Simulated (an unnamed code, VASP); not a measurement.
# HgF3 in VASP and in the unnamed code

The input INCAR:

```
  PREC = Accurate
  ENCUT = 520
  EDIFF = 1E-7
  ISMEAR = 0
  SIGMA = 0.1
  LREAL = F
  LASPH = T
  NELM = 150
  ALGO = Normal
  ISIF = 2
  LWAVE = F
  LCHARG = F
  ISPIN = 2
  MAGMOM = 0 -0.24 -0.24 -0.57
  LORBIT = 11
  GGA = PS
  NBANDS = 28
```

KPOINTS

```
regular mesh
0
Gamma
  12 12 12
```

The input POSCAR:

```
HgF3
1.0
    0.0000000000      3.0001164689      3.0001164689
    3.0001164689      0.0000000000      3.0001164689
    3.0001164689      3.0001164689      0.0000000000
Hg F
1 3
Direct
    0.0000000000      0.0000000000      0.0000000000
    0.2500000000      0.2500000000      0.2500000000
    0.7500000000      0.7500000000      0.7500000000
    0.5000000000      0.5000000000      0.5000000000
```

Input for the unnamed code:

```yaml
crystal:
  lattice:
    - [0.0, 3.0001164689, 3.0001164689]
    - [3.0001164689, 0.0, 3.0001164689]
    - [3.0001164689, 3.0001164689, 0.0]
  atoms:
    - { symbol: Hg, position: [0.0, 0.0, 0.0] }
    - { symbol: F, position: [0.25, 0.25, 0.25], spin: -0.24 }
    - { symbol: F, position: [0.75, 0.75, 0.75], spin: -0.24 }
    - { symbol: F, position: [0.5, 0.5, 0.5], spin: -0.57 }
basis:
  ecutwfc: 420
kpoints:
  mp_grid: { grid: [12, 12, 12] }
hamiltonian:
  xc: pbesol
scf:
  occupations: { method: gaussian, width: 0.1 }
output:
  forces: true
  stress: true
  eigenvalues: true
  populations: true
magnetization:
  spin_polarized: true
```

Alike in both runs: task single point; functional PBEsol; k mesh 12 × 12 × 12; occupations gaussian, width 0.1 eV; collinear spin.

|  | VASP | unnamed code |
| --- | --- | --- |
| version | VASP 6.6.1 | unnamed code |
| potentials or method | VASP PAW PBE potentials, release 64 (Hg, F) | scalar-relativistic, plane waves, PAW |
| plane-wave cutoff (eV) | 520 | 420 |
| valence electrons in the cell | 33 | 41 |

|  | VASP | unnamed code | unnamed code less VASP |
| --- | --- | --- | --- |
| gap on the k mesh at the Fermi level (eV) | none | none | - |
| pressure (GPa) | -12.2 | -12.1 | +0.08 |
| net moment per atom (μB) | 0.25 | 0.25 | 0.000 |
| size of the moment on the site where the two differ most (μB) | 0.52 | 0.58 | +0.056 |

VASP's potentials were made for PBE, not for PBEsol. Site moments also hang on the region over which each program counts them. A gap of «none» marks a metal or a gap that the smearing closes. VASP's potentials hold 33 valence electrons a cell and the unnamed code's 41, so a difference there can come from the potentials and not from the codes.

Neither program's run includes spin-orbit coupling.

How long it took:

|  | VASP | unnamed code |
| --- | --- | --- |
| wall time | not given | 17 s |
| run on | 1 core | 1 thread |
| processor | Intel Xeon Platinum 8259CL (Skylake/Cascade Lake) | AMD EPYC 7R43 (Zen 3) |
| launch command | `mpirun -np 1 vasp_std > vasp.out` | `dft run input.yaml --threads 1 --pin off --max-ram 2560MiB --backend cpu --events-out ev --progress --plain --runs-dir out` |

Each time is that of a single run on a shared host, so it is rough. A time includes anything else that the run computed. The unnamed code was a development build.
